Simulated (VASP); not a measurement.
Wanted: the native input for a VASP 6.6.1 run.

| Quantity | Value |
| --- | --- |
| Task | single point |
| Functional | PBE |
| Dispersion | D3(BJ) |
| Potentials or basis | VASP PAW PBE potentials, release 64 (B, N) |
| Cutoff | 520 eV |
| k mesh | 12 × 12 × 1 |
| Occupations | gaussian, width 0.05 eV |
| Spin | no spin polarisation |
| Dipole correction | yes |
| Further INCAR settings | ALGO = Normal; EDIFF = 1e-06; NBANDS = 16; NELMDL = -8 |

The structure of BN lies in POSCAR:

```
BN
1.0
    2.5081782805      0.0000000000      0.0000000000
   -1.2540891402      2.1721461081      0.0000000000
    0.0000000000      0.0000000000     17.5000000000
B N
2 2
Direct
    0.3333333333      0.6666666667      0.2571428571
    1.1666666667     -0.1666666667      0.5302857143
    0.6666666667      0.3333333333      0.2571428571
    0.8333333333      0.1666666667      0.5302857143
```

This cell differs from its parent crystal: layers slid over each other.

One way to write it, as run:

INCAR

```
SYSTEM = BN
  PREC = Accurate
  ENCUT = 520
  EDIFF = 1E-6
  ISMEAR = 0
  SIGMA = 0.05
  LREAL = .False.
  LASPH = .True.
  NELM = 120
  ALGO = Normal
  ISIF = 2
  LWAVE = .False.
  LCHARG = .False.
  LDIPOL = .True.
  IDIPOL = 3
  DIPOL = 0.5 0.5 0.394
  GGA = PE
  IVDW = 12
  NBANDS = 16
  GGA_COMPAT = .False.
  NELMDL = -8
```

KPOINTS

```
regular mesh
0
Gamma
  12 12 1
  0 0 0
```

Potentials or basis: VASP PAW PBE potentials, release 64 (B, N).

Launch:

```console
$ cat potpaw_PBE.64/B/POTCAR potpaw_PBE.64/N/POTCAR > POTCAR
$ mpirun -np 1 vasp_std > vasp.out
```

It gave:

```yaml
Largest_force: 0.018 eV/Å
Band_gap_on_the_k_mesh: 4.44 eV (least direct gap 4.62 eV)
Dispersion_energy_per_atom: -0.086 eV
```

Caveat: the cell differs from its parent crystal (layers slid over each other).

Wall time 100 s on 1 thread of Intel Xeon 8481C (shared host), peak memory 0.25 GiB.
